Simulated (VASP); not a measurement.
**CmP: single point with PBE+U**

The system is CmP.

```
CELL_PARAMETERS angstrom
4.05827 0.00000 0.00000
-2.02913 3.51456 0.00000
0.00000 0.00000 7.11011
ATOMIC_POSITIONS crystal
Cm 0.00000 0.00000 0.00000
Cm 0.00000 0.00000 0.50000
P 0.33333 0.66667 0.25000
P 0.66667 0.33333 0.75000
```

| Item | Value |
| --- | --- |
| Program | VASP 6.6.1 |
| Task | single point |
| Functional | PBE |
| Potentials or basis | VASP PAW PBE potentials, release 64 (Cm, P) |
| Cutoff | 520 eV |
| k mesh | 8 × 8 × 4 |
| Occupations | gaussian, width 0.05 eV |
| Spin | collinear spin |
| Starting moments | [7.52, 7.52, 0.0, 0.0] μB |
| Hubbard terms | Cm f U = 4.0 eV |
| Dipole correction | no |
| Further INCAR settings | ALGO = Normal; EDIFF = 1e-07; NBANDS = 35 |

```json
{"Pressure": "-0.1 GPa", "Band gap on the k mesh": "zero (filled and empty bands overlap)", "Net moment": "14.00 μB per cell", "Site moments": "Cm +6.92; P -0.13 μB", "Valence electrons inside the program's atomic spheres": "Cm 16.12; P 2.54"}
```

Stress tensor (GPa, compression positive):
```
-0.03  0.00  0.00
 0.00 -0.03  0.00
 0.00  0.00 -0.21
```

Levels at points of the mesh, in eV from the Fermi level:
Spin up:
| k point | band 28 | band 29 | band 30 | band 31 | band 32 | band 33 |
| --- | --- | --- | --- | --- | --- | --- |
| (0.00, 0.00, 0.00) | -0.52 | 0.64 | 1.04 | 1.04 | 1.58 | 1.58 |
| (0.50, 0.00, 0.00) | -1.45 | -0.83 | -0.56 | 0.15 | 1.62 | 3.79 |
| (0.00, 0.00, 0.50) | -0.91 | -0.91 | -0.91 | 2.11 | 2.11 | 2.49 |
| (0.50, 0.00, 0.50) | -1.48 | -1.09 | -1.09 | 1.02 | 1.02 | 3.95 |
Spin down:
```tsv
k point	band 12	band 13	band 14	band 15	band 16	band 17	band 18	band 19	band 20	band 21
(0.00, 0.00, 0.00)	-1.59	-1.59	-0.34	-0.06	-0.06	0.60	2.53	2.57	2.57	2.66
(0.50, 0.00, 0.00)	-2.50	-1.79	-1.48	-0.95	-0.43	0.41	2.46	2.81	3.06	3.07
(0.00, 0.00, 0.50)	-2.55	-0.98	-0.98	-0.98	-0.98	2.06	2.06	2.90	2.90	2.90
(0.50, 0.00, 0.50)	-3.05	-1.45	-1.45	-1.17	-1.17	1.71	1.71	2.83	2.83	3.09
```

Eigenvalues of the final occupation matrices:
```
    site  spin  trace                         eigenvalues
site 1 f     1   6.92  0.98 0.99 0.99 0.99 0.99 0.99 0.99
site 1 f     2   0.08  0.00 0.01 0.01 0.01 0.02 0.02 0.02
site 2 f     1   6.92  0.98 0.99 0.99 0.99 0.99 0.99 0.99
site 2 f     2   0.08  0.00 0.01 0.01 0.01 0.02 0.02 0.02
```

Run time: 3.5 min on 1 thread of Intel(R) Xeon(R) Platinum 8488C (Sapphire Rapids) (shared host), peak memory 0.35 GiB.

Caveat: the magnetic or orbital state may not be the lowest; spin-orbit coupling is left out, which moves the levels of the heavy elements; the U is typed as a test and isn't derived for this compound.
